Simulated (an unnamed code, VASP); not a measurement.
**Two plane-wave programs on SnO3**

```
Sn O
1.0
     4.21906    0.00000    0.00000
     0.00000    4.21906    0.00000
     0.00000    0.00000    4.21906
Sn O
2 6
Direct
  0.50000 0.50000 0.50000
  0.00000 0.00000 0.00000
  0.50000 0.25000 0.00000
  0.50000 0.75000 0.00000
  0.25000 0.00000 0.50000
  0.75000 0.00000 0.50000
  0.00000 0.50000 0.25000
  0.00000 0.50000 0.75000
```

Change from the starting cell: species swapped into the Mo3Ir type (Pm-3n, No. 223).

Alike in both runs: functional PBE; k mesh 10 × 10 × 10; occupations gaussian, width 0.1 eV; no spin polarisation.

The unnamed code relaxed the structure, and its values are those at the end. VASP's run is a single point on that final structure, the one shown.

|  | VASP | unnamed code |
| --- | --- | --- |
| version | VASP 6.6.1 | unnamed code |
| potentials or method | VASP PAW PBE potentials, release 64 (Sn_d, O) | scalar-relativistic, plane waves, PAW |
| plane-wave cutoff (eV) | 520 | 420 |
| valence electrons in the cell | 64 | 64 |

The unnamed code gave:

* gap on the k mesh at the Fermi level (eV): none
* pressure (GPa): 0.0

Task: Which values does VASP return?

Result: gap on the k mesh at the Fermi level (eV): none; pressure (GPa): 0.1.

A gap of «none» marks a metal or a gap that the smearing closes. With one functional, cell and mesh, what is left measures potentials, basis and numerics.

Time and hardware:

- unnamed code: 50 s of wall time on 1 thread of an Intel Xeon Platinum 8375C (Ice Lake), started by `dft run input.yaml --threads 1 --pin off --max-ram 2560MiB --backend cpu --events-out ev --progress --plain --runs-dir out`.

Each run was timed once on a host shared with other jobs, which can slow it. The unnamed code's time covers its whole relaxation, of 5 steps. The unnamed code was a development build. These times show the scale of the cost.
